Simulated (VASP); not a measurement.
Set up this calculation in VASP 6.6.1, as the native input.

| Quantity | Value |
| --- | --- |
| Task | single point |
| Functional | PBE |
| Potentials or basis | VASP PAW PBE potentials, release 64 (Sb, Te, O) |
| Cutoff | 520 eV |
| k mesh | 6 × 6 × 6 |
| Occupations | gaussian, width 0.1 eV |
| Spin | no spin polarisation |
| Dipole correction | no |
| Further INCAR settings | ALGO = Normal; EDIFF = 1e-06; NBANDS = 26 |

The structure of SbTe2O3 lies in POSCAR:

```
SbTe2O3
1.0
    2.7838253769      1.6072423307      4.1102621550
   -2.7838253769      1.6072423307      4.1102621550
    0.0000000000     -3.2144846615      4.1102621550
Sb Te O
1 2 3
Direct
    0.0000000000      0.0000000000      0.0000000000
    0.7178277336      0.7178277336      0.7178277336
    0.2821722664      0.2821722664      0.2821722664
    0.0000000000      0.0000000000      0.5000000000
    0.5000000000      0.0000000000      0.0000000000
    0.0000000000      0.5000000000      0.0000000000
```

The cell was generated, and may not be a known phase.

These files were run (other wordings do the same):

INCAR

```
ALGO = Normal ; EDIFF = 1E-6
ENCUT = 520 ; GGA = PE
ISIF = 2 ; ISMEAR = 0
LASPH = T ; LCHARG = T
LELF = T ; LREAL = F
LVHAR = T ; LWAVE = F
NBANDS = 26 ; NELM = 80
PREC = Accurate ; SIGMA = 0.1
```

KPOINTS

```
k-points
0
Gamma
  6 6 6
```

Potentials or basis: VASP PAW PBE potentials, release 64 (Sb, Te, O).

Launch:

```bash
$ cat potpaw_PBE.64/Sb/POTCAR potpaw_PBE.64/Te/POTCAR potpaw_PBE.64/O/POTCAR > POTCAR
$ mpirun -np 1 vasp_std > vasp.out
```

Results of the run:

The pressure is -0.6 GPa, the largest force is 0.055 eV/Å and the band gap on the k mesh is zero (an odd number of electrons rules out a gap without spin polarisation).

Caveat: spin-orbit coupling is left out, which moves the levels of the heavy elements; an odd number of electrons without spin polarisation forces a metal; a magnetic or distorted state may lie lower.

It took 44 s on 1 thread of Intel(R) Xeon(R) 6975P-C (Granite Rapids), with other jobs on the host, peak memory 0.28 GiB.
